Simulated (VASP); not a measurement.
# P5N2 (P4/mbm) in VASP: single point with LDA

Aim: the single point of P5N2 with LDA.

All numbers are computed with VASP 6.6.1; they aren't measurements. Logs are shortened: lines on timing, memory, paths and dates and some standing lists are left out, and cuts for length are marked.

## (1) The cell of the first run

Symmetry: P4/mbm, No. 127, tetragonal system. The conventional cell has a = 8.605 Å, b = 8.605 Å, c = 2.584 Å, α = 90.00°, β = 90.00°, γ = 90.00°. N (site symmetry m2m) has 4 P at 1.92 Å and 2 N at 2.58 Å within 2.6 Å. Within 2.7 Å of P (site symmetry m) lie 2 N at 1.92 Å and 4 P at 2.42 to 2.61 Å. P (site symmetry mmm) has 6 P at 2.42 to 2.58 Å and 4 N at 2.90 Å within 3.2 Å.

## (2) Single point, LDA

File INCAR:

```
  PREC = Accurate
  ENCUT = 520
  EDIFF = 1E-7
  ISMEAR = -1
  SIGMA = 0.0157
  LREAL = F
  LASPH = T
  NELM = 100
  ALGO = Normal
  ISIF = 2
  LWAVE = F
  LCHARG = F
  GGA = CA
  NBANDS = 48
```

File KPOINTS:

```
regular mesh
0
Gamma
  4 4 10
```

File POSCAR:

```
P5N2
1.0
    8.6047860000      0.0000000000      0.0000000000
    0.0000000000      8.6047860000      0.0000000000
    0.0000000000      0.0000000000      2.5839310000
N P
4 10
Direct
    0.2134502403      0.7134502403      0.5000000000
    0.2865497597      0.2134502403      0.5000000000
    0.7865497597      0.2865497597      0.5000000000
    0.7134502403      0.7865497597      0.5000000000
    0.2749835452      0.5603047671      0.0000000000
    0.4396952329      0.2749835452      0.0000000000
    0.7250164548      0.4396952329      0.0000000000
    0.5603047671      0.7250164548      0.0000000000
    0.7749835452      0.9396952329      0.0000000000
    0.9396952329      0.2250164548      0.0000000000
    0.2250164548      0.0603047671      0.0000000000
    0.0603047671      0.7749835452      0.0000000000
    0.5000000000      0.0000000000      0.0000000000
    0.0000000000      0.5000000000      0.0000000000
```

Potentials or basis: VASP PAW LDA potentials, release 64 (N, P).

The run is started by

```bash
> cat potpaw_LDA.64/N/POTCAR potpaw_LDA.64/P/POTCAR > POTCAR
> mpirun -np 1 vasp_std > vasp.out
```

OUTCAR:

```text
PREC = Accurate
   ENCUT = 520
   EDIFF = 1E-7
   ISMEAR = -1
   LREAL = F
   LASPH = T
   NELM = 100
   ISIF = 2
   GGA = CA

 ion  position               nearest neighbor table
   1  0.213  0.713  0.500-   5 1.92  12 1.92   5 1.92  12 1.92
   2  0.287  0.213  0.500-   6 1.92  11 1.92   6 1.92  11 1.92
   3  0.787  0.287  0.500-   7 1.92  10 1.92   7 1.92  10 1.92
   4  0.713  0.787  0.500-   8 1.92   9 1.92   8 1.92   9 1.92
   5  0.275  0.560  0.000-   1 1.92   1 1.92  14 2.42  12 2.61   8 2.83   6 2.83
   6  0.440  0.275  0.000-   2 1.92   2 1.92  13 2.42  11 2.61   7 2.83   5 2.83
   7  0.725  0.440  0.000-   3 1.92   3 1.92  14 2.42  10 2.61   8 2.83   6 2.83
   8  0.560  0.725  0.000-   4 1.92   4 1.92  13 2.42   9 2.61   7 2.83   5 2.83
   9  0.775  0.940  0.000-   4 1.92   4 1.92  13 2.42   8 2.61  10 2.83  12 2.83
  10  0.940  0.225  0.000-   3 1.92   3 1.92  14 2.42   7 2.61   9 2.83  11 2.83
  11  0.225  0.060  0.000-   2 1.92   2 1.92  13 2.42   6 2.61  10 2.83  12 2.83
  12  0.060  0.775  0.000-   1 1.92   1 1.92  14 2.42   5 2.61   9 2.83  11 2.83
  13  0.500  0.000  0.000-   6 2.42   8 2.42   9 2.42  11 2.42
  14  0.000  0.500  0.000-   5 2.42   7 2.42  10 2.42  12 2.42

  LATTYP: Found a simple tetragonal cell.
 ALAT       =     8.6047860000
 C/A-ratio  =     0.3002899782

  Lattice vectors:

 A1 = (   8.6047860000,   0.0000000000,   0.0000000000)
 A2 = (   0.0000000000,   8.6047860000,   0.0000000000)
 A3 = (   0.0000000000,   0.0000000000,   2.5839310000)

Analysis of symmetry for initial positions (statically):
=====================================================================
 Subroutine PRICEL returns:
 Original cell was already a primitive cell.

 Routine SETGRP: Setting up the symmetry group for a
 simple tetragonal supercell.

 Subroutine GETGRP returns: Found 16 space group operations
 (whereof  8 operations were pure point group operations)
 out of a pool of 16 trial point group operations.

The static configuration has the point symmetry C_4h.
 The point group associated with its full space group is D_4h.

Analysis of symmetry for dynamics (positions and initial velocities):
=====================================================================
 Subroutine PRICEL returns:
 Original cell was already a primitive cell.

 Routine SETGRP: Setting up the symmetry group for a
 simple tetragonal supercell.

[... 143 lines left out ...]
   EFERMI =   0.00;   METHOD = LEGACY
   ISMEAR =    -1;   SIGMA  =   0.02  broadening in eV -4-tet -1-fermi 0-gaus
   EFERMI_NEDOS =   21; number of points for ismear=-14 and -15
   IALGO  =     38    algorithm
   IMIX   =      4    mixing-type and parameters
     AMIX     =   0.40;   BMIX     =  1.00
     AMIX_MAG =   1.60;   BMIX_MAG =  1.00
  volume/ion in A,a.u.               =      13.67        92.22
  Fermi-wavevector in a.u.,A,eV,Ry     =   1.170902  2.212684 18.653739  1.371011
  Thomas-Fermi vector in A             =   2.307354
   LORBIT       =      0    0 simple, 1 ext, 2 COOP (PROOUT), +10 PAW based schemes
   GGA     = CA    functional components
   LHFCALC =     F    Hartree Fock is set to
   AEXX    =    0.0000 exact exchange contribution
   IVDW    =     0    specifies the selected vdW correction
   LEPSILON=     F    determine dielectric tensor
   LRPA    =     F    only Hartree local field effects (RPA)
 non-spin polarized calculation
  energy-cutoff  :      520.00
  volume of cell :      191.32
 maximum number of plane-waves:      5200
 NGX is ok and might be reduce to    64

 number of electron      69.9999995 magnetization

 Free energy of the ion-electron system (eV)
  ---------------------------------------------------
  ext. energy  EPLUGINS =         0.00000000
  ---------------------------------------------------
  free energy    TOTEN  =       -87.34842532 eV

  energy without entropy =      -87.34489757  energy(sigma->0) =      -87.34666145

 E-fermi :   7.8861     XC(G=0): -11.0384

 val. band max:        7.8727469586   @ k =   0.2500   0.0000   0.5000
 cond. band min:       7.8972074360   @ k =   0.2500   0.0000   0.1000
 fundamental gap:      0.0244604774
 Fermi energy:         7.8861022861

 k-point     1 :       0.0000    0.0000    0.0000
  band No.  band energies     occupation
      1     -11.7731      2.00000
      2     -11.4929      2.00000
      3     -11.4929      2.00000
      4     -11.4373      2.00000
      5      -6.1139      2.00000
      6      -5.3748      2.00000
[... 1189 lines left out ...]
     46      10.4316      0.00000
     47      11.6203      0.00000

 [... further k-points ...]

 [bands above 47 left out]

------------------------ aborting loop because EDIFF is reached ----------------------------------------

  FORCE on cell =-STRESS in cart. coord.  units (eV):
  Direction    XX          YY          ZZ          XY          YZ          ZX
  --------------------------------------------------------------------------------------
  -------------------------------------------------------------------------------------
  Total       -5.5530959     -5.5530959    -10.6159367      0.0000000     -0.0000000      0.0000000
  in kB      -46.5033985    -46.5033985    -88.9012448      0.0000000     -0.0000000      0.0000000
  external PRESSURE =     -60.6360139 kB  Pullay stress =       0.0000000 kB

 VOLUME and BASIS-vectors are now :
 -----------------------------------------------------------------------------
  energy-cutoff  :      520.00
  volume of cell :      191.32
      direct lattice vectors                 reciprocal lattice vectors
     8.604786000  0.000000000  0.000000000     0.116214395  0.000000000  0.000000000
     0.000000000  8.604786000  0.000000000     0.000000000  0.116214395  0.000000000
     0.000000000  0.000000000  2.583931000     0.000000000  0.000000000  0.387007238

 POSITION                                       TOTAL-FORCE (eV/Angst)
 -----------------------------------------------------------------------------------
      1.83669      6.13909      1.29197        -0.026852     -0.026852     -0.000000
      2.46570      1.83669      1.29197         0.026852     -0.026852      0.000000
      6.76809      2.46570      1.29197         0.026852      0.026852     -0.000000
      6.13909      6.76809      1.29197        -0.026852      0.026852     -0.000000
      2.36617      4.82130      0.00000        -0.055526      0.026625      0.000000
      3.78348      2.36617      0.00000        -0.026625     -0.055526     -0.000000
      6.23861      3.78348      0.00000         0.055526     -0.026625     -0.000000
      4.82130      6.23861      0.00000         0.026625      0.055526      0.000000
      6.66857      8.08588      0.00000        -0.055526     -0.026625      0.000000
      8.08588      1.93622      0.00000        -0.026625      0.055526     -0.000000
      1.93622      0.51891      0.00000         0.055526      0.026625     -0.000000
      0.51891      6.66857      0.00000         0.026625     -0.055526      0.000000
      4.30239      0.00000      0.00000        -0.000000     -0.000000     -0.000000
      0.00000      4.30239      0.00000        -0.000000     -0.000000     -0.000000
 -----------------------------------------------------------------------------------
    total drift:                               -0.000000      0.000000     -0.000000

  FREE ENERGIE OF THE ION-ELECTRON SYSTEM (eV)
  ---------------------------------------------------
  free  energy   TOTEN  =       -87.3484253199 eV

  energy  without entropy=      -87.3448975723  energy(sigma->0) =      -87.34666145
```

stdout:

```text
POSCAR found type information on POSCAR N P
 POSCAR found :  2 types and      14 ions
 scaLAPACK will be used
 LDA part: xc-table for (Slater(with rela. corr.)+CA(PZ))
 , standard interpolation
 POSCAR, INCAR and KPOINTS ok, starting setup
 FFT: planning ... GRIDC
 FFT: planning ... GRID_SOFT
 FFT: planning ... GRID
 WAVECAR not read
 entering main loop
```

It took 2.9 min on 1 thread of AMD EPYC 9R45 (Zen 5), shared host; peak memory 0.33 GiB.

What came out:

```yaml
Free_energy: -87.3484 eV
Pressure: -6.1 GPa
Largest_force: 0.062 eV/Å
Band_gap_on_the_k_mesh: zero (bands 35 and 36 overlap by 3.11 eV)
```

Forces in eV/Å, atoms in the order of the input:
```
N   -0.027 -0.027  0.000
N    0.027 -0.027  0.000
N    0.027  0.027  0.000
N   -0.027  0.027  0.000
P   -0.056  0.027  0.000
P   -0.027 -0.056  0.000
P    0.056 -0.027  0.000
P    0.027  0.056  0.000
P   -0.056 -0.027  0.000
P   -0.027  0.056  0.000
P    0.056  0.027  0.000
P    0.027 -0.056  0.000
P    0.000  0.000  0.000
P    0.000  0.000  0.000
```

Levels at points of the mesh, in eV from the Fermi level:
| k point | band 34 | band 35 | band 36 | band 37 | band 38 | band 39 |
| --- | --- | --- | --- | --- | --- | --- |
| (0.00, 0.00, 0.00) | 0.92 | 1.29 | 1.29 | 2.31 | 2.81 | 2.81 |
| (0.50, 0.00, 0.00) | 0.65 | 1.16 | 1.16 | 2.36 | 2.36 | 2.47 |
| (0.50, 0.50, 0.00) | 0.54 | 0.66 | 0.66 | 2.11 | 2.11 | 2.60 |
| (0.00, 0.00, 0.50) | -1.66 | -1.66 | -1.48 | -0.81 | 0.32 | 0.44 |
| (0.50, 0.00, 0.50) | -2.27 | -0.69 | -0.69 | -0.23 | -0.23 | 0.60 |
| (0.50, 0.50, 0.50) | -1.43 | -1.14 | -1.14 | -0.38 | -0.38 | 0.74 |

Caveat: the cell stands under tension.

The gap in the log of VASP goes by the Fermi energy; the results here count the filled bands.